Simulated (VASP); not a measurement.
A run of VASP 6.6.1 is set up as follows.

File INCAR:

```
PREC     = Accurate       # precision mode
ENCUT    = 600            # plane-wave cutoff, eV
EDIFF    = 1E-7           # SCF threshold, eV
ISMEAR   = 0              # smearing method
SIGMA    = 0.1            # smearing width, eV
LREAL    = F              # projectors in reciprocal space
LASPH    = T              # aspherical terms in the spheres
NELM     = 120            # most SCF steps
ALGO     = Normal         # electronic algorithm
ISIF     = 3              # what is computed and relaxed
LWAVE    = F              # write WAVECAR
LCHARG   = F              # write CHGCAR
GGA      = PE             # functional
IBRION   = 2              # ionic algorithm
NSW      = 90             # ionic steps
EDIFFG   = -0.04          # ionic threshold
GGA_COMPAT= F            
NELMIN   = 4
```

The input KPOINTS:

```
Automatic mesh
0
Gamma
  6 6 4
```

The input POSCAR:

```
FeSi3
1.0
    4.0876814574      0.0000000000      0.0000000000
   -2.0438407287      3.5400359847      0.0000000000
    0.0000000000      0.0000000000      7.1153016558
Fe Si
2 6
Direct
    0.3333333333      0.6666666667      0.2500000000
    0.6666666667      0.3333333333      0.7500000000
    0.0000000000      0.0000000000      0.2500000000
    0.0000000000      0.0000000000      0.7500000000
    0.3333333333      0.6666666667      0.5784156108
    0.6666666667      0.3333333333      0.0784156108
    0.3333333333      0.6666666667      0.9215843892
    0.6666666667      0.3333333333      0.4215843892
```

Potentials or basis: VASP PAW PBE potentials, release 64 (Fe, Si).

The run is started by

```sh
$ cat potpaw_PBE.64/Fe/POTCAR potpaw_PBE.64/Si/POTCAR > POTCAR
$ mpirun -np 1 vasp_std > vasp.out
```

(1) Predict the space group after relaxing (to 0.1 Å).

(2) Predict the relaxed cell.

(3) Predict the relaxed volume.

(4) Predict the band gap on the k mesh.

Results:

(1) P6_3/mmc (No. 194).

(2) a = 4.086 Å, b = 4.086 Å, c = 7.158 Å, α = 90.00°, β = 90.00°, γ = 120.00°.

(3) 12.94 Å³/atom.

(4) zero (bands 20 and 21 overlap by 1.69 eV).

Caveat: the run has no spin polarisation.

Timing: the PBE cell relaxation behind this (8 atoms in its input) took 3.6 min (wall time) on one MPI rank of Intel Xeon 8259CL. The host was shared with other jobs, which can slow a run.
